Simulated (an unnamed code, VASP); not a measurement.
## Li3SeF in VASP and in the unnamed code

```xyz
5
Lattice="4.2797 0.0000 0.0000 0.0000 4.2797 0.0000 0.0000 0.0000 4.2800" Properties=species:S:1:pos:R:3 pbc="T T T"
Li    0.0000    2.1399    2.1985
Li    0.0000    0.0000    0.0601
Li    2.1399    0.0000    2.1985
Se    0.0000    0.0000    2.2025
F     2.1399    2.1399    0.0245
```

Change from the starting cell: species swapped into the CsInBr3 type (P4mm, No. 99).

Alike in both runs: task relaxation of cell and atoms; functional PBE; k mesh 4 × 4 × 4; occupations gaussian, width 0.1 eV; no spin polarisation.

|  | VASP | unnamed code |
| --- | --- | --- |
| version | VASP 6.6.1 | unnamed code |
| potentials or method | VASP PAW PBE potentials, release 64 (Li_sv, Se, F), cutoff 600 eV | scalar-relativistic, plane waves, PAW |
| valence electrons in the cell | 22 | 32 |

|  | VASP | unnamed code | unnamed code less VASP |
| --- | --- | --- | --- |
| gap on the k mesh at the Fermi level, each at its own relaxed structure (eV) | 3.47 | 3.31 | -0.155 |
| relaxed volume (Å³/atom) | 20.94 | 20.06 | -0.881 |
| relaxed cell length with the largest relative difference (Å) | 4.713 | 4.525 | -0.1880 |

VASP's potentials hold 22 valence electrons a cell and the unnamed code's 32, so a difference there can come from the potentials and not from the codes.

Noted on VASP's run: the cutoff is short for stress, so the pressure is rough; the volume moved by over 15 %.

Run times:

|  | VASP | unnamed code |
| --- | --- | --- |
| wall time | not given | 48 s |
| run on | 1 core | 1 thread |
| processor | Intel Xeon Platinum 8488C (Sapphire Rapids) | Arm Neoverse V2 |
| launch command | `mpirun -np 1 vasp_std > vasp.out` | `dft run input.yaml --threads 1 --pin off --max-ram 2048MiB --backend cpu --events-out ev --progress --plain --runs-dir out` |

Each time is that of a single run on a shared host, so it is rough. The unnamed code's time covers its whole relaxation, of 14 steps. The unnamed code was a development build. These times show the scale of the cost.
